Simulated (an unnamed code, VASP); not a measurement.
**InSb: VASP beside the unnamed code**

File POSCAR:

```
InSb
1.0
    0.0000000000      3.2391000000      3.2391000000
    3.2391000000      0.0000000000      3.2391000000
    3.2391000000      3.2391000000      0.0000000000
In Sb
1 1
Direct
    0.0000000000      0.0000000000      0.0000000000
    0.7500000000      0.7500000000      0.7500000000
```

File INCAR.step1:

```
PREC = Accurate
ENCUT = 600
ISMEAR = -1
SIGMA = 0.05
LREAL = False
LASPH = True
NELM = 80
GGA = PE
ALGO = Normal
EDIFF = 1E-4
LWAVE = True
LCHARG = False
```

File INCAR.step2:

```
PREC = Accurate
ENCUT = 600
EDIFF = 1E-6
ISMEAR = -1
SIGMA = 0.05
LREAL = False
LASPH = True
NELM = 80
ALGO = Normal
ISIF = 3
LWAVE = False
LCHARG = False
METAGGA = R2SCAN
LMIXTAU = True
IBRION = 2
NSW = 100
EDIFFG = -0.002
ISTART = 1
```

File KPOINTS:

```
regular mesh
0
Gamma
  12 12 12
```

Input for the unnamed code:

```yaml
crystal:
  lattice:
    - [0.0, 3.2391, 3.2391]
    - [3.2391, 0.0, 3.2391]
    - [3.2391, 3.2391, 0.0]
  atoms:
    - { symbol: In, position: [0.0, 0.0, 0.0] }
    - { symbol: Sb, position: [0.75, 0.75, 0.75] }
kpoints:
  mp_grid: { grid: [12, 12, 12] }
scf:
  occupations: { method: fermi_dirac, width: 0.05 }
hamiltonian:
  xc: r2scan
  pseudopotentials: { kind: paw }
relax:
  f_tol: 0.002
  max_steps: 80
  cell: {}
output:
  forces: true
  stress: true
  write_density: true
  write_potential: true
  elf: true
  volumetric_format: npy
```

Alike in both runs: task relaxation of cell and atoms; functional r2SCAN; k mesh 12 × 12 × 12; occupations fermi-dirac, width 0.05 eV; no spin polarisation.

|  | VASP | unnamed code |
| --- | --- | --- |
| version | VASP 6.6.1 | unnamed code |
| potentials or method | VASP PAW PBE potentials, release 64 (In_d, Sb) | PAW with the unnamed code's default frozen-core files, scalar-relativistic |
| plane-wave cutoff (eV) | 600 | 500 |
| valence electrons in the cell | 18 | 28 |

```csv
,VASP,unnamed code,unnamed code less VASP
relaxed volume (Å³/atom),35.24,35.22,-0.017
relaxed length of the cell vector where the two differ most in proportion (Å),4.636,4.636,-0.0007
```

VASP's potentials were made for PBE, not for r2SCAN. VASP's potentials hold 18 valence electrons a cell and the unnamed code's 28, so a difference there can come from the potentials and not from the codes.

Neither program's run includes spin-orbit coupling.

Cost of the runs:

|  | VASP | unnamed code |
| --- | --- | --- |
| wall time | not given | 111 s |
| run on | 1 core | 1 thread |
| processor | Intel Xeon 8259CL | Arm Neoverse V1 |
| launch command | `mpirun -np 1 vasp_std > vasp.out` | `dft run input.yaml --threads 1 --pin off --max-ram 2560MiB --backend cpu --events-out ev --progress --plain --runs-dir out` |

Each time is that of a single run on a host shared with other jobs, which can slow it. The unnamed code's time covers its whole relaxation, of 5 steps. The unnamed code was a development build.
